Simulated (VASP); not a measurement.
Runs of VASP 6.6.1 on ZrTl2. The structure is that of space group P6/mmm (No. 191), or close to it. The cells are those of the table. 

```csv
task,cell,cutoff (eV),k mesh for the DOS,occupations for the DOS,gap on the mesh (eV),pressure (GPa)
relaxation of shape and atoms at fixed volume,"relaxed from a = 5.055, b = 5.055, c = 3.053 Å, angles 90.0, 90.0, 120.0°, 3 atoms",600,-,-,none,3.5
single point,"a = 5.052, b = 5.052, c = 3.057 Å, angles 90.0, 90.0, 120.0°, 3 atoms",520,-,-,none,3.4
single point,"a = 5.165, b = 5.165, c = 3.107 Å, angles 90.0, 90.0, 120.0°, 3 atoms",520,-,-,none,-1.4
single point,"a = 5.128, b = 5.127, c = 3.091 Å, angles 89.4, 91.1, 120.0°, 3 atoms",520,-,-,none,0.0
single point,"a = 5.090, b = 5.090, c = 3.074 Å, angles 90.0, 90.0, 120.0°, 3 atoms",520,-,-,none,(a)
single point,"a = 5.127, b = 5.127, c = 3.091 Å, angles 90.0, 90.0, 120.0°, 3 atoms",520,-,-,none,0.0
single point,"a = 5.201, b = 5.201, c = 3.124 Å, angles 90.0, 90.0, 120.0°, 3 atoms",520,-,-,none,-2.6
```

Alike in all rows: level PBEsol; potentials or basis VASP PAW PBE potentials, release 64 (Zr_sv, Tl_d); no spin polarisation; k mesh 8 × 8 × 8; smearing gaussian 0.05 eV.

Problem. Fill in the values left out.

Solution. (a) 1.6.

Caveats: the PAW data sets were made with another functional, which shifts forces and pressure a little; spin-orbit coupling is left out, which moves the levels of the heavy elements.

A k mesh can miss the band edges, and the runs leave out spin-orbit coupling on Tl, Zr.

A gap of «none» marks levels without a gap at the run's occupations.

Wall times with 3 atoms in the input: PBEsol single point (6 runs), 27 s to 2.1 min each; PBEsol cell relaxation, 56 s. They ran on one MPI rank of Intel Xeon 6975P-C (Granite Rapids). Launch command: `mpirun -np 1 vasp_std > vasp.out`. Each time covers all that its run computed. The hosts were shared with other jobs, which can slow a run.
